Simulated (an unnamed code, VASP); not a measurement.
## Ir4Pt3 in VASP and in the unnamed code

```
Ir Pt
1.0
    -3.07462    3.07462    3.07462
     3.07462   -3.07462    3.07462
     3.07462    3.07462   -3.07462
Ir Pt
4 3
Direct
  0.50000 0.50000 0.50000
  0.00000 0.00000 0.50000
  0.00000 0.50000 0.00000
  0.50000 0.00000 0.00000
  0.00000 0.50000 0.50000
  0.50000 0.00000 0.50000
  0.50000 0.50000 0.00000
```

Alike in both runs: task single point; functional r2SCAN; k mesh 8 × 8 × 8; occupations gaussian, width 0.1 eV; no spin polarisation.

```csv
,VASP,unnamed code
version,VASP 6.6.1,unnamed code
potentials or method,"VASP PAW PBE potentials, release 64 (Ir, Pt)","scalar-relativistic, plane waves, PAW"
plane-wave cutoff (eV),550,500
valence electrons in the cell,66,122
```

VASP gave:

| Quantity | Value |
| --- | --- |
| gap on the k mesh at the Fermi level (eV) | none |
| pressure (GPa) | -4.9 |

Problem. Which values does the unnamed code return?

Solution. gap on the k mesh at the Fermi level (eV): none; pressure (GPa): -6.0.

VASP's potentials were made for PBE, not for r2SCAN. A gap of «none» marks a metal or a gap that the smearing closes. VASP's potentials hold 66 valence electrons a cell and the unnamed code's 122, so a difference there can come from the potentials and not from the codes.

Neither program's run includes spin-orbit coupling.

Time and hardware:

|  | VASP | unnamed code |
| --- | --- | --- |
| wall time | not given | 29 s |
| run on | 1 core | 1 thread |
| processor | virtual AMD Turin | Arm Neoverse V2 |
| launch command | `mpirun -np 1 vasp_std > vasp.out` | `dft run input.yaml --threads 1 --pin off --max-ram 2560MiB --backend cpu --events-out ev --progress --plain --runs-dir out` |

Each run was timed once on a shared host, so it is rough. A time includes anything else that the run computed. The unnamed code was a development build.
